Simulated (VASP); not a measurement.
A run of VASP 6.6.1 is set up as follows.

POSCAR

```
Ca
1.0
    6.0701401570      0.0000000000      0.0000000000
   -3.0350700785      5.2568955805      0.0000000000
    0.0000000000      0.0000000000      3.6073870545
Ca
3
Direct
    0.0000000000      0.0000000000      0.0000000000
    0.3333333333      0.6666666667      0.5000000000
    0.6666666667      0.3333333333      0.5000000000
```

INCAR.step1

```
  ALGO = Normal
  EDIFF = 1E-5
  ENCUT = 550
  GGA = PE
  GGA_COMPAT = False
  ISMEAR = -1
  LASPH = True
  LCHARG = False
  LREAL = False
  LWAVE = True
  NBANDS = 22
  NELM = 120
  PREC = Accurate
  SIGMA = 0.1
```

The input INCAR.step2:

```
  ALGO = Normal
  EDIFF = 1E-6
  ENCUT = 550
  GGA_COMPAT = False
  ISIF = 2
  ISMEAR = -1
  ISTART = 1
  LASPH = True
  LCHARG = False
  LMIXTAU = True
  LREAL = False
  LWAVE = False
  METAGGA = R2SCAN
  NBANDS = 22
  NELM = 120
  PREC = Accurate
  SIGMA = 0.1
```

Contents of KPOINTS:

```
k-points
0
Gamma
  7 7 10
```

Potentials or basis: VASP PAW PBE potentials, release 64 (Ca_sv).

The run is started by

```sh
$ cat potpaw_PBE.64/Ca_sv/POTCAR > POTCAR
$ cp INCAR.step1 INCAR
$ mpirun -np 1 vasp_std > vasp.out
$ cp INCAR.step2 INCAR
$ mpirun -np 1 vasp_std > vasp.out
```

Question: Predict the band gap on the k mesh.

Answer: Zero (bands 15 and 16 overlap by 0.33 eV).

Question: Estimate the pressure.

Answer: 2.8 GPa.

Stress tensor (GPa, compression positive):
```
2.90 0.00 0.00
0.00 2.90 0.00
0.00 0.00 2.64
```

Caveat: the PAW data sets were made with another functional, which shifts forces and pressure a little.

Timing: the r2SCAN single point behind this (3 atoms in its input) needed 13 min on one MPI rank of virtual AMD Turin. The host was shared with other jobs, which can slow a run.
